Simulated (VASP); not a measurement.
GaAg2SbS, 5 atoms in the cell. It takes space group P4/mmm (No. 123, tetragonal). The conventional cell has a = 4.423 Å, b = 4.423 Å, c = 6.874 Å, α = 90.00°, β = 90.00°, γ = 90.00°. Within 2.9 Å of Ga (site symmetry 4/mmm) lie 4 Ag at 2.21 Å. Ag (site symmetry mmm) has 2 Ga at 2.21 Å and 2 S at 2.21 Å within 2.9 Å. Within 4.7 Å of Sb (site symmetry 4/mmm) lie 2 Ga at 3.44 Å and 8 Ag at 4.09 Å and 4 Sb at 4.42 Å and 8 S at 4.65 Å. S (site symmetry 4/mmm) has 4 Ag at 2.21 Å within 2.9 Å. The cell was generated, and may not be a known phase.

- Program: VASP 6.6.1
- Task: relaxation of cell and atoms
- Functional: PBE
- Potentials or basis: VASP PAW PBE potentials, release 64 (Ga_d, Ag, Sb, S)
- Cutoff: 500 eV
- k mesh: 3 × 3 × 2
- Occupations: gaussian, width 0.15 eV
- Spin: no spin polarisation
- Dipole correction: no
- Further INCAR settings: ALGO = Normal; EDIFF = 1e-07; IBRION = 2; EDIFFG = -0.08; NSW = 36; ISIF = 3

Potentials or basis: VASP PAW PBE potentials, release 64 (Ga_d, Ag, Sb, S).

Run with:

```sh
$ cat potpaw_PBE.64/Ga_d/POTCAR potpaw_PBE.64/Ag/POTCAR potpaw_PBE.64/Sb/POTCAR potpaw_PBE.64/S/POTCAR > POTCAR
$ mpirun -np 1 vasp_std > vasp.out
```

Hardware: 1 thread of Intel(R) Xeon(R) Processor (Emerald Rapids), with other jobs on the host.

**Question.** Estimate the wall time of this run.

**Answer.** Wall time 4.1 min on 1 thread of Intel(R) Xeon(R) Processor (Emerald Rapids) (shared host), peak memory 0.24 GiB. Counts: scf iterations 128, k points 6, ion steps 9.
